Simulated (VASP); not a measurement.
Ir, 1 atom in the cell. It takes space group P6/mmm (No. 191, hexagonal). Conventional cell: a = 2.506 Å, b = 2.506 Å, c = 2.419 Å, α = 90.00°, β = 90.00°, γ = 120.00°. Ir (site symmetry 6/mmm) has 8 Ir at 2.42 to 2.51 Å within 3.2 Å. This isn't the form of Ir at room conditions, which is fcc.

| Property | Result |
| --- | --- |
| Program | VASP 6.6.1 |
| Task | single point |
| Functional | PBEsol |
| Potentials or basis | VASP PAW PBE potentials, release 64 (Ir) |
| Cutoff | 500 eV |
| k mesh | 18 × 18 × 16 |
| Occupations | fermi-dirac, width 0.05 eV |
| Spin | no spin polarisation |
| Dipole correction | no |
| Further INCAR settings | ALGO = Normal; EDIFF = 1e-06; NBANDS = 10 |

Potentials or basis: VASP PAW PBE potentials, release 64 (Ir).

Command:

```bash
$ cat potpaw_PBE.64/Ir/POTCAR > POTCAR
$ mpirun -np 1 vasp_std > vasp.out
```

Hardware: 1 thread of Intel Xeon 8481C, on a shared host.

Question: How long does it take, and how much memory?

Answer: Wall time 22 s on 1 thread of Intel Xeon 8481C (shared host), peak memory 0.16 GiB. Counts: scf iterations 11, k points 333.
